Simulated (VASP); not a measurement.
# NbC2 (Immm) in VASP: single point with PBE

Aim: the single point of NbC2 with PBE.

All numbers are computed with VASP 6.6.1; they aren't measurements. Logs are shortened: lines on timing, memory, paths and dates and some standing lists are left out, and cuts for length are marked.

### 1 The cell of the first run

Symmetry: Immm, No. 71, orthorhombic system. Conventional cell: a = 3.065 Å, b = 4.571 Å, c = 4.595 Å, α = 90.00°, β = 90.00°, γ = 90.00°. Within 3.1 Å of Nb (site symmetry mmm) lie 8 C at 2.23 to 2.38 Å and 2 Nb at 3.07 Å. Within 1.8 Å of C (site symmetry mm2) lie 1 C at 1.35 Å.

### 2 Single point, PBE

The input, INCAR:

```
SYSTEM = NbC2
PREC     = Accurate       ! precision mode
ENCUT    = 600            ! plane-wave cutoff, eV
EDIFF    = 1E-6           ! SCF threshold, eV
ISMEAR   = 0              ! smearing method
SIGMA    = 0.1            ! smearing width, eV
LREAL    = .FALSE.        ! projectors in reciprocal space
LASPH    = .TRUE.         ! aspherical terms in the spheres
NELM     = 120            ! most SCF steps
ALGO     = Normal         ! electronic algorithm
ISIF     = 2              ! what is computed and relaxed
LWAVE    = .FALSE.        ! write WAVECAR
LCHARG   = .FALSE.        ! write CHGCAR
GGA      = PE             ! functional
NBANDS   = 18             ! bands
GGA_COMPAT= .FALSE.
```

The input, KPOINTS:

```
regular mesh
0
G
  6 6 6
  0 0 0
```

The input, POSCAR:

```
NbC2
1.0
   -1.5327443070      2.2854473684      2.2974705824
    1.5327443070     -2.2854473684      2.2974705824
    1.5327443070      2.2854473684     -2.2974705824
Nb C
1 2
Direct
    0.0000000000      0.0000000000      0.0000000000
    0.3529280964      0.8529280964      0.5000000000
    0.6470719036      0.1470719036      0.5000000000
```

Potentials or basis: VASP PAW PBE potentials, release 64 (Nb_sv, C).

Launch:

```
> cat potpaw_PBE.64/Nb_sv/POTCAR potpaw_PBE.64/C/POTCAR > POTCAR
> mpirun -np 1 vasp_std > vasp.out
```

OUTCAR:

```text
SYSTEM = NbC2
   PREC = Accurate
   ENCUT = 600
   EDIFF = 1E-6
   ISMEAR = 0
   LREAL = .FALSE.
   LASPH = .TRUE.
   NELM = 120
   ISIF = 2
   GGA = PE

 ion  position               nearest neighbor table
   1  0.000  0.000  0.000-   2 2.23   3 2.23   2 2.23   3 2.23   2 2.38   3 2.38   3 2.38   2 2.38

   2  0.353  0.853  0.500-   3 1.35   1 2.23   1 2.23   1 2.38   1 2.38
   3  0.647  0.147  0.500-   2 1.35   1 2.23   1 2.23   1 2.38   1 2.38

  LATTYP: Found a body centered orthorhombic cell.
 ALAT       =     3.0654886140
 B/A-ratio  =     1.4910819489
 C/A-ratio  =     1.4989261887

  Lattice vectors:

 A1 = (  -1.5327443070,   2.2854473684,   2.2974705824)
 A2 = (   1.5327443070,  -2.2854473684,   2.2974705824)
 A3 = (   1.5327443070,   2.2854473684,  -2.2974705824)

Analysis of symmetry for initial positions (statically):
=====================================================================
 Subroutine PRICEL returns:
 Original cell was already a primitive cell.

 Routine SETGRP: Setting up the symmetry group for a
 body centered orthorhombic supercell.

 Subroutine GETGRP returns: Found  8 space group operations
 (whereof  8 operations were pure point group operations)
 out of a pool of  8 trial point group operations.

The static configuration has the point symmetry D_2h.

Analysis of symmetry for dynamics (positions and initial velocities):
=====================================================================
 Subroutine PRICEL returns:
 Original cell was already a primitive cell.

 Routine SETGRP: Setting up the symmetry group for a
 body centered orthorhombic supercell.

 Subroutine GETGRP returns: Found  8 space group operations
 (whereof  8 operations were pure point group operations)
 out of a pool of  8 trial point group operations.

The dynamic configuration has the point symmetry D_2h.

 Subroutine INISYM returns: Found  8 space group operations
 (whereof  8 operations are pure point group operations),
 and found     1 'primitive' translations

----------------------------------------------------------------------------------------

                                     Primitive cell

  volume of cell :      32.1922

  direct lattice vectors                    reciprocal lattice vectors
    -1.532744307  2.285447368  2.297470582     0.000000000  0.218775548  0.217630643
     1.532744307 -2.285447368  2.297470582     0.326212270  0.000000000  0.217630643
     1.532744307  2.285447368 -2.297470582     0.326212270  0.218775548  0.000000000

  length of vectors
     3.584821594  3.584821594  3.584821594     0.308586839  0.392144797  0.392781346

  position of ions in fractional coordinates (direct lattice)
     0.000000000  0.000000000  0.000000000
     0.352928096  0.852928096  0.500000000
     0.647071904  0.147071904  0.500000000

  ion indices of the primitive-cell ions
   primitive index   ion index
                 1           1
                 2           2
                 3           3

----------------------------------------------------------------------------------------

 KPOINTS: regular mesh

Automatic generation of k-mesh.
 Grid dimensions read from file:
 generate k-points for:    6    6    6

 Generating k-lattice:

  Cartesian coordinates                     Fractional coordinates (reciprocal lattice)
     0.000000000  0.036462591  0.036271774     0.166666667  0.000000000  0.000000000
     0.054368712  0.000000000  0.036271774     0.000000000  0.166666667  0.000000000
     0.054368712  0.036462591  0.000000000     0.000000000  0.000000000  0.166666667

  Length of vectors
     0.051431140  0.065357466  0.065463558

  Shift w.r.t. Gamma in fractional coordinates (k-lattice)
     0.000000000  0.000000000  0.000000000

 Subroutine IBZKPT returns following result:
 ===========================================

 Found     46 irreducible k-points:

 Following reciprocal coordinates:
            Coordinates               Weight
  0.000000  0.000000  0.000000      1.000000
  0.166667  0.000000  0.000000      4.000000
  0.333333  0.000000  0.000000      4.000000
  0.500000 -0.000000  0.000000      2.000000
 -0.000000  0.166667  0.000000      4.000000
  0.166667  0.166667  0.000000      8.000000
[... 16 lines left out ...]
 -0.166667  0.166667  0.166667      2.000000
  0.166667  0.333333  0.166667      4.000000
 [... further k-points ...]
   k-points           NKPTS =     46   k-points in BZ     NKDIM =     46   number of bands    NBANDS=     18
   number of dos      NEDOS =    301   number of ions     NIONS =      3
   total plane-waves  NPLWV =  27000
   dimension x,y,z NGX =    30 NGY =   30 NGZ =   30
   dimension x,y,z NGXF=    60 NGYF=   60 NGZF=   60
   ions per type =               1   2
   NGX,Y,Z   is equivalent  to a cutoff of  13.91, 13.91, 13.91 a.u.
   NGXF,Y,Z  is equivalent  to a cutoff of  27.82, 27.82, 27.82 a.u.
 SYSTEM =  NbC2
   PREC   = accura    normal or accurate (medium, high low for compatibility)
   ISTART =      0    job   : 0-new  1-cont  2-samecut
   ICHARG =      2    charge: 1-file 2-atom 10-const
   ISPIN  =      1    spin polarized calculation?
   LNONCOLLINEAR =      F non collinear calculations
   LSORBIT =      F    spin-orbit coupling
   LASPH  =      T    aspherical Exc in radial PAW
   ENCUT  =  600.0 eV  44.10 Ry    6.64 a.u.   7.16  7.16  7.16*2*pi/ulx,y,z
   NELM   =    120;   NELMIN=  2; NELMDL= -5     # of ELM steps
   EDIFF  = 0.1E-05   stopping-criterion for ELM
   LREAL  =      F    real-space projection
   EDIFFG = 0.1E-04   stopping-criterion for IOM
   NSW    =      0    number of steps for IOM
   IBRION =     -1    ionic relax: 0-MD 1-quasi-New 2-CG
   NFREE  =      0    steps in history (QN), initial steepest desc. (CG)
   ISIF   =      2    stress and relaxation
   ISYM   =      2    0-nonsym 1-usesym 2-fastsym
   POTIM  = 0.5000    time-step for ionic-motion
   TEBEG  =    0.0;   TEEND  =   0.0 temperature during run
   PSTRESS=    0.0 pullay stress
   NELECT =      21.0000    total number of electrons
   NUPDOWN=      -1.0000    fix difference up-down
   EMIN   =  10.00;   EMAX   =-10.00  energy-range for DOS
   EFERMI =   0.00;   METHOD = LEGACY
   ISMEAR =     0;   SIGMA  =   0.10  broadening in eV -4-tet -1-fermi 0-gaus
   EFERMI_NEDOS =   21; number of points for ismear=-14 and -15
   IALGO  =     38    algorithm
   IMIX   =      4    mixing-type and parameters
     AMIX     =   0.40;   BMIX     =  1.00
     AMIX_MAG =   1.60;   BMIX_MAG =  1.00
  volume/ion in A,a.u.               =      10.73        72.41
  Fermi-wavevector in a.u.,A,eV,Ry     =   1.419812  2.683056 27.427539  2.015867
  Thomas-Fermi vector in A             =   2.540794
   LORBIT       =      0    0 simple, 1 ext, 2 COOP (PROOUT), +10 PAW based schemes
   GGA     = PE    functional components
   LHFCALC =     F    Hartree Fock is set to
   AEXX    =    0.0000 exact exchange contribution
   IVDW    =     0    specifies the selected vdW correction
   LEPSILON=     F    determine dielectric tensor
   LRPA    =     F    only Hartree local field effects (RPA)
 non-spin polarized calculation
 Gauss-broadening in eV      SIGMA  =   0.10
  energy-cutoff  :      600.00
  volume of cell :       32.19
 maximum number of plane-waves:      1086
 NGX is ok and might be reduce to    30

 number of electron      21.0000000 magnetization

 Free energy of the ion-electron system (eV)
  ---------------------------------------------------
  ext. energy  EPLUGINS =         0.00000000
  ---------------------------------------------------
  free energy    TOTEN  =       -27.46818383 eV

  energy without entropy =      -27.45933792  energy(sigma->0) =      -27.46376088

 E-fermi :   9.7400     XC(G=0): -12.2893

 val. band max:        9.7361921830   @ k =   0.5000   0.5000   0.3333
 cond. band min:       9.7416532071   @ k =  -0.3333   0.3333   0.1667
 fundamental gap:      0.0054610241
 Fermi energy:         9.7399592710

 k-point     1 :       0.0000    0.0000    0.0000
  band No.  band energies     occupation
      1     -45.8103      2.00000
      2     -22.0606      2.00000
      3     -21.6027      2.00000
      4     -21.5497      2.00000
      5      -6.2548      2.00000
      6       2.9026      2.00000
[... 10 lines left out ...]
     17      19.2707      0.00000
     18      19.4292      0.00000

 k-point     2 :       0.1667    0.0000    0.0000
  band No.  band energies     occupation
      1     -45.8066      2.00000
      2     -22.0912      2.00000
      3     -21.6097      2.00000
      4     -21.5764      2.00000
      5      -5.9808      2.00000
      6       2.0108      2.00000
[... 10 lines left out ...]
     17      18.3036      0.00000
     18      20.0065      0.00000

 k-point     3 :       0.3333    0.0000    0.0000
  band No.  band energies     occupation
      1     -45.7991      2.00000
      2     -22.1640      2.00000
      3     -21.6235      2.00000
      4     -21.6158      2.00000
      5      -5.3513      2.00000
      6       0.7113      2.00000
[... 10 lines left out ...]
     17      17.8832      0.00000
     18      21.3224      0.00000

 k-point     4 :       0.5000   -0.0000    0.0000
  band No.  band energies     occupation
      1     -45.7954      2.00000
      2     -22.2050      2.00000
      3     -21.6303      2.00000
      4     -21.6295      2.00000
      5      -4.9704      2.00000
      6       0.1055      2.00000
[... 375 lines left out ...]
      4     -21.5855      2.00000
      5      -4.7626      2.00000
      6       1.7285      2.00000
[... 10 lines left out ...]
     17      18.6045      0.00000
     18      22.0779      0.00000

 k-point    23 :      -0.1667    0.1667    0.1667
  band No.  band energies     occupation
      1     -45.7661      2.00000
      2     -22.0646      2.00000
      3     -22.0342      2.00000
      4     -21.5331      2.00000
      5      -5.4608      2.00000
      6       1.9970      2.00000
[... 10 lines left out ...]
     17      21.0394      0.00000
     18      22.0870      0.00000

 k-point    24 :       0.1667    0.3333    0.1667
  band No.  band energies     occupation
      1     -45.7460      2.00000
      2     -22.1797      2.00000
      3     -22.1113      2.00000
      4     -21.5679      2.00000
      5      -4.8314      2.00000
      6       2.5834      2.00000
[... 10 lines left out ...]
     17      17.5148      0.00000
     18      23.0339      0.00000

 [... further k-points ...]

------------------------ aborting loop because EDIFF is reached ----------------------------------------

  FORCE on cell =-STRESS in cart. coord.  units (eV):
  Direction    XX          YY          ZZ          XY          YZ          ZX
  --------------------------------------------------------------------------------------
  -------------------------------------------------------------------------------------
  Total        0.2154360     -1.0906317      0.4533848     -0.0000000      0.0000000      0.0000000
  in kB       10.7220548    -54.2797490     22.5645468     -0.0000000      0.0000000      0.0000000
  external PRESSURE =      -6.9977158 kB  Pullay stress =       0.0000000 kB

 VOLUME and BASIS-vectors are now :
 -----------------------------------------------------------------------------
  energy-cutoff  :      600.00
  volume of cell :       32.19
      direct lattice vectors                 reciprocal lattice vectors
    -1.532744307  2.285447368  2.297470582     0.000000000  0.218775548  0.217630643
     1.532744307 -2.285447368  2.297470582     0.326212270  0.000000000  0.217630643
     1.532744307  2.285447368 -2.297470582     0.326212270  0.218775548  0.000000000

 POSITION                                       TOTAL-FORCE (eV/Angst)
 -----------------------------------------------------------------------------------
      0.00000      0.00000      0.00000        -0.000000      0.000000      0.000000
      1.53274      0.00000      1.62168         0.000000     -0.000000     -0.175292
     -0.00000      2.28545      0.67579        -0.000000     -0.000000      0.175292
 -----------------------------------------------------------------------------------
    total drift:                                0.000000      0.000000     -0.000000

  FREE ENERGIE OF THE ION-ELECTRON SYSTEM (eV)
  ---------------------------------------------------
  free  energy   TOTEN  =       -27.4681838283 eV

  energy  without entropy=      -27.4593379250  energy(sigma->0) =      -27.46376088
```

Wall time 38 s (1 thread of Intel Xeon 8481C, shared host); peak memory 0.18 GiB.

What came out:

- Free energy: -27.4682 eV
- Pressure: -0.7 GPa
- Largest force: 0.175 eV/Å
- Band gap on the k mesh: zero (an odd number of electrons rules out a gap without spin polarisation)

Forces on the atoms (eV/Å):
```
Nb   0.000  0.000  0.000
C    0.000  0.000 -0.175
C    0.000  0.000  0.175
```

Caveat: the k points lie up to 0.41 Å⁻¹ apart, too coarse for converged energies and pressures of a metal; an odd number of electrons without spin polarisation forces a metal; a magnetic or distorted state may lie lower.
